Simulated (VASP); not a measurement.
Set up this calculation in VASP 6.6.1, as the native input.

```yaml
Task: single point
Functional: PBE
Potentials_or_basis: VASP PAW PBE potentials, release 64 (H, Si, Cl)
Cutoff: 400 eV
k_mesh: 2 × 2 × 1
Occupations: gaussian, width 0.02 eV
Spin: collinear spin, zero start
Dipole_correction: no
Further_INCAR_settings: LREAL = Auto; ALGO = Normal; EDIFF = 1e-06; NBANDS = 78; NELMDL = -8
```

The structure of Si20H11Cl2 lies in POSCAR:

```
Si20H11Cl2
1.0
    7.6791800000      0.0000000000      0.0000000000
    0.0000000000      7.6791800000      0.0000000000
    0.0000000000      0.0000000000     20.5543620000
H Si Cl
11 20 2
Direct
    0.4093920184      0.0000000000      0.0486514736
    0.0906079816      0.0000000000      0.0486514736
    0.9093920184      0.0000000000      0.0486514736
    0.5906079816      0.0000000000      0.0486514736
    0.4093920184      0.5000000000      0.0486514736
    0.0906079816      0.5000000000      0.0486514736
    0.9093920184      0.5000000000      0.0486514736
    0.5906079816      0.5000000000      0.0486514736
    0.7531406999      0.0817222672      0.4212996735
    0.2533512693      0.4735314187      0.4199720721
    0.7466976943      0.3814172867      0.4162067400
    0.2500000000      0.0000000000      0.0907593240
    0.7500000000      0.0000000000      0.0907593240
    0.2500000000      0.5000000000      0.0907593240
    0.7500000000      0.5000000000      0.0907593240
    0.2533030870      0.2499973956      0.1545685534
    0.7523518136      0.2495569839      0.1541163866
    0.2501076938      0.7501113400      0.1582494266
    0.7508151912      0.7495918835      0.1598604228
    0.0022156011      0.2469826205      0.2184434136
    0.5045542623      0.2490176034      0.2193921660
    0.0034614373      0.7471858975      0.2280677941
    0.4980729713      0.7488644621      0.2275736411
    0.0049895952      0.0095485455      0.2901508205
    0.5007884956      0.0097464833      0.2905098684
    0.0061195336      0.4838719759      0.2897535326
    0.4987498665      0.4883008342      0.2902415555
    0.2529262239      0.0935592081      0.3500861277
    0.7535598853      0.0706821562      0.3488125294
    0.2527088830      0.4071283653      0.3513865816
    0.7530780630      0.4717372167      0.3520395330
    0.2533304337      0.9967060285      0.4452286089
    0.7783637055      0.7367451994      0.3935426456
```

These files were run (other wordings do the same):

INCAR

```
PREC = Accurate
ENCUT = 400
EDIFF = 1E-6
ISMEAR = 0
SIGMA = 0.02
LREAL = Auto
LASPH = True
NELM = 200
ALGO = Normal
ISIF = 2
LWAVE = False
LCHARG = True
ISPIN = 2
MAGMOM = 0 0 0 0 0 0 0 0 0 0 0 0 0 0 0 0 0 0 0 0 0 0 0 0 0 0 0 0 0 0 0 0 0
LORBIT = 11
GGA = PE
LELF = True
LVHAR = True
NBANDS = 78
GGA_COMPAT = False
NELMDL = -8
```

KPOINTS

```
regular mesh
0
Gamma
  2 2 1
```

Potentials or basis: VASP PAW PBE potentials, release 64 (H, Si, Cl).

Launch:

```sh
$ cat potpaw_PBE.64/H/POTCAR potpaw_PBE.64/Si/POTCAR potpaw_PBE.64/Cl/POTCAR > POTCAR
$ mpirun -np 1 vasp_std > vasp.out
```

It gave:

```
Largest force                                         : 0.642 eV/Å
Net moment                                            : 0.00 μB per cell
Valence electrons inside the program's atomic spheres : H 0.59, 0.57 (each value once); Si 1.75, 1.74, 1.72, 1.73, 1.69, 1.67, 1.71, 1.70, 1.66, 1.62, 1.65 (each value once); Cl 5.12, 5.11
```

Caveat: the k points lie up to 0.41 Å⁻¹ apart; there is no dipole correction, which matters where the two faces differ; no moment was typed at the start, so none could form.

Run time: 47 min on 1 thread of Intel Xeon 8259CL, with other jobs on the host, peak memory 1.1 GiB.
